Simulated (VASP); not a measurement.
Input of a VASP 6.6.1 run:

INCAR

```
SYSTEM = WS2
  PREC = Accurate
  ENCUT = 400
  EDIFF = 1E-6
  ISMEAR = 0
  SIGMA = 0.05
  LREAL = .False.
  LASPH = .True.
  NELM = 120
  ALGO = Normal
  ISIF = 2
  LWAVE = .False.
  LCHARG = .True.
  LDIPOL = .True.
  IDIPOL = 3
  DIPOL = 0.5 0.5 0.400
  GGA = PE
  IVDW = 12
  LELF = .True.
  LVHAR = .True.
  LVACPOTAV = .True.
  NBANDS = 35
  GGA_COMPAT = .False.
  NELMDL = -8
```

The input KPOINTS:

```
Automatic mesh
0
Gamma
  9 9 1
  0 0 0
```

POSCAR

```
WS2
1.0
    3.1595945778      0.0000000000      0.0000000000
   -1.5797972889      2.7362891701      0.0000000000
    0.0000000000      0.0000000000     23.8037625957
W S
2 4
Direct
    0.0000000000      0.0000000000      0.2552512707
    0.0000000000      0.0000000000      0.5447803428
    0.3333333333      0.6666666667      0.3214567977
    0.3333333333      0.6666666667      0.1890457436
    0.3333333333      0.6666666667      0.6109858699
    0.3333333333      0.6666666667      0.4785748157
```

Potentials or basis: VASP PAW PBE potentials, release 64 (W_sv, S).

The run is started by

```sh
$ cat potpaw_PBE.64/W_sv/POTCAR potpaw_PBE.64/S/POTCAR > POTCAR
$ mpirun -np 1 vasp_std > vasp.out
```

Question: Predict the largest force.

Answer: 0.033 eV/Å.

Question: Predict the dispersion energy per atom.

Answer: -0.344 eV.

Question: What does it give for the band gap on the k mesh?

Answer: 1.82 eV, indirect (least direct gap 1.91 eV).

Forces on the atoms (eV/Å):
```
W    0.000  0.000  0.033
W    0.000  0.000 -0.033
S    0.000  0.000  0.029
S    0.000  0.000  0.000
S    0.000  0.000  0.000
S    0.000  0.000 -0.029
```

Caveat: spin-orbit coupling is left out, which moves the levels of the heavy elements.

The PBE+D3(BJ) single point behind this (6 atoms in its input) took 56 s of wall time on one MPI rank of Intel Xeon Platinum 8559C (Emerald Rapids). The host was shared with other jobs, which can slow a run.
